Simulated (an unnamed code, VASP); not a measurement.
# BaTiO3: VASP beside the unnamed code

```xyz
5
Lattice="4.0193 0.0000 0.0000 0.0000 4.0193 0.0000 0.0000 0.0000 4.0193" Properties=species:S:1:pos:R:3 pbc="T T T"
Ba    2.0096    2.0096    2.0096
Ti    0.0000    0.0000    0.0000
O     2.0096    0.0000    0.0000
O     0.0000    2.0096    0.0000
O     0.0000    0.0000    2.0096
```

Alike in both runs: task single point; functional PBE; k mesh 6 × 6 × 6; occupations gaussian, width 0.05 eV; no spin polarisation.

|  | VASP | unnamed code |
| --- | --- | --- |
| version | VASP 6.6.1 | unnamed code |
| potentials or method | VASP PAW PBE potentials, release 64 (Ba_sv, Ti_sv, O_h) | scalar-relativistic, plane waves, PAW |
| plane-wave cutoff (eV) | 1340 | 420 |
| valence electrons in the cell | 40 | 40 |

```csv
,VASP,unnamed code,unnamed code less VASP
gap on the k mesh at the Fermi level (eV),1.72,1.78,+0.060
least direct gap on the mesh (eV),1.88,1.90,+0.024
pressure (GPa),1.6,0.0,-1.56
```

Spin-orbit coupling is off throughout.

How long it took:

|  | VASP | unnamed code |
| --- | --- | --- |
| wall time | not given | 2.9 s |
| run on | 1 core | 1 thread |
| processor | AMD EPYC 9R45 (Zen 5) | Intel Xeon Platinum 8259CL (Skylake/Cascade Lake) |
| launch command | `mpirun -np 1 vasp_std > vasp.out` | `dft run input.yaml --threads 1 --pin off --max-ram 2560MiB --backend cpu --events-out ev --progress --plain --runs-dir out` |

Each time is that of a single run on a host shared with other jobs, which can slow it. A run may also have computed things that aren't shown. The unnamed code was a development build. These times show the scale of the cost.
